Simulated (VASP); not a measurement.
Wanted: the native input for a VASP 6.6.1 run.

```
Task                   : single point
Functional             : PBEsol
Potentials or basis    : VASP PAW PBE potentials, release 64 (F)
Cutoff                 : 600 eV
k mesh                 : 4 × 4 × 4
Occupations            : methfessel-paxton, width 0.15 eV
Spin                   : no spin polarisation
Dipole correction      : no
Further INCAR settings : ALGO = Normal; EDIFF = 1e-06; NBANDS = 18
```

The structure of F lies in POSCAR:

```
F
1.0
    3.1906970000     -3.1886290000      0.0000000000
    3.1906970000      3.1886290000      0.0000000000
   -0.0081170000      0.0000000000      4.5086170000
F
3
Direct
    0.4984940000      0.0004210000      0.4830970000
    0.4884990000      0.4884990000      0.9869470000
    0.0004210000      0.4984940000      0.4830970000
```

One way to write it, as run:

INCAR

```
SYSTEM = F
PREC = Accurate
ENCUT = 600
EDIFF = 1E-6
ISMEAR = 1
SIGMA = 0.15
LREAL = .FALSE.
LASPH = .TRUE.
NELM = 120
ALGO = Normal
ISIF = 2
LWAVE = .FALSE.
LCHARG = .TRUE.
GGA = PS
LELF = .TRUE.
LVHAR = .TRUE.
NBANDS = 18
GGA_COMPAT = .FALSE.
```

KPOINTS

```
regular mesh
0
G
  4 4 4
  0 0 0
```

Potentials or basis: VASP PAW PBE potentials, release 64 (F).

Command:

```sh
$ cat potpaw_PBE.64/F/POTCAR > POTCAR
$ mpirun -np 1 vasp_std > vasp.out
```

Results of the run:

The pressure is -2.8 GPa, the largest force is 0.052 eV/Å and the band gap on the k mesh is zero (an odd number of electrons rules out a gap without spin polarisation).

Caveat: the PAW data sets were made with another functional, which shifts forces and pressure a little; an odd number of electrons without spin polarisation forces a metal; a magnetic or distorted state may lie lower.

Wall time 32 s on 1 thread of AMD EPYC 7R43 64-Core Processor (Zen 3), on a shared host, peak memory 0.16 GiB.
